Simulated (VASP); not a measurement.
Runs of VASP 6.6.1 on CaCu3C2. The structure is that of space group I4/mmm (No. 139), or close to it. The cells are those of the table. The cell was generated, and may not be a known phase.

| task | cell | k mesh | cutoff (eV) | gap on the mesh (eV) | pressure (GPa) |
| --- | --- | --- | --- | --- | --- |
| single point | a = 5.169 Å, angles 118.0, 118.0, 93.5°, 6 atoms | 4 × 4 × 4 | 520 | none | 0.3 |
| single point | a = 4.961 Å, angles 112.5, 112.5, 103.5°, 6 atoms | 4 × 4 × 4 | 520 | none | (a) |
| single point | a = 5.170 Å, angles 118.1, 118.1, 93.3°, 6 atoms | 10 × 10 × 10 | 520 | none | 0.2 |
| relaxation of cell and atoms | relaxed from a = 4.961 Å, angles 112.5, 112.5, 103.5°, 6 atoms | 4 × 4 × 4 | 600 | none | 0.0 |

Alike in all rows: level PBE; potentials or basis VASP PAW PBE potentials, release 64 (Ca_sv, Cu, C); no spin polarisation; smearing gaussian 0.1 eV.

Problem. Estimate the missing entries.

Solution. (a) 36.2.

Caveats: some runs use coarse meshes.

A gap of «none» marks levels without a gap at the run's occupations.

Wall time of the runs with 6 atoms in the input: PBE single point (3 runs), 57 s to 8.3 min each; PBE cell relaxation, 8.9 min. They ran on one MPI rank of Intel Xeon Platinum 8488C (Sapphire Rapids). Each time covers all that its run computed. The hosts were shared with other jobs, which can slow a run.
